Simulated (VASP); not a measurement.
Here is a VASP 6.6.1 calculation.

INCAR

```
SYSTEM = Ni
  PREC = Accurate
  ENCUT = 520
  EDIFF = 1E-6
  ISMEAR = 0
  SIGMA = 0.1
  LREAL = .FALSE.
  LASPH = .TRUE.
  NELM = 150
  ALGO = Normal
  ISIF = 2
  LWAVE = .FALSE.
  LCHARG = .FALSE.
  ISPIN = 2
  MAGMOM = 2 2 2 2 2 2 2 2 2
  LORBIT = 11
  LMAXMIX = 4
  LDIPOL = .TRUE.
  IDIPOL = 3
  DIPOL = 0.5 0.5 0.499
  GGA = PE
  NBANDS = 59
  KPAR = 4
```

The input KPOINTS:

```
Automatic mesh
0
G
  10 7 1
  0 0 0
```

File POSCAR:

```
Ni
1.0
    2.5002588700      0.0000000000      0.0000000000
    0.0000000000      3.5359000000      0.0000000000
    0.0000000000      0.0000000000     27.0010351953
Ni
9
Direct
    0.5000000000      0.5000000000      0.3148027451
    0.0000000000      0.0000000000      0.3611020510
    0.5000000000      0.5000000000      0.4074013674
    0.0000000000      0.0000000000      0.4537006837
    0.5000000000      0.5000000000      0.4993391252
    0.0000000000      0.0000000000      0.5451084124
    0.5000000000      0.5000000000      0.5910146877
    0.0000000000      0.0000000000      0.6383045842
    0.5000000000      0.5000000000      0.6792308567
```

Potentials or basis: VASP PAW PBE potentials, release 64 (Ni).

Run with:

```console
$ cat potpaw_PBE.64/Ni/POTCAR > POTCAR
$ mpirun -np 4 vasp_std > vasp.out
```

Task: Predict the net moment.

Result: 6.11 μB per cell.

Task: Predict the site moments.

Result: Ni +0.78, +0.69, +0.67, +0.66, +0.64, +0.68, +0.77 (each value once) μB.

Task: Estimate the largest force.

Result: 0.716 eV/Å.

Forces in eV/Å, atoms in the order of the input:
```
Ni   0.000  0.000  0.716
Ni   0.000  0.000 -0.407
Ni   0.000  0.000 -0.255
Ni   0.000  0.000 -0.039
Ni   0.000  0.000  0.001
Ni   0.000  0.000 -0.001
Ni   0.000  0.000 -0.005
Ni   0.000  0.000 -0.007
Ni   0.000  0.000 -0.003
```

Run time: the PBE single point behind this (9 atoms in its input) took 20 min on 4 MPI ranks of AMD EPYC 7R43 (Zen 3). The host was shared, so the time is rough.
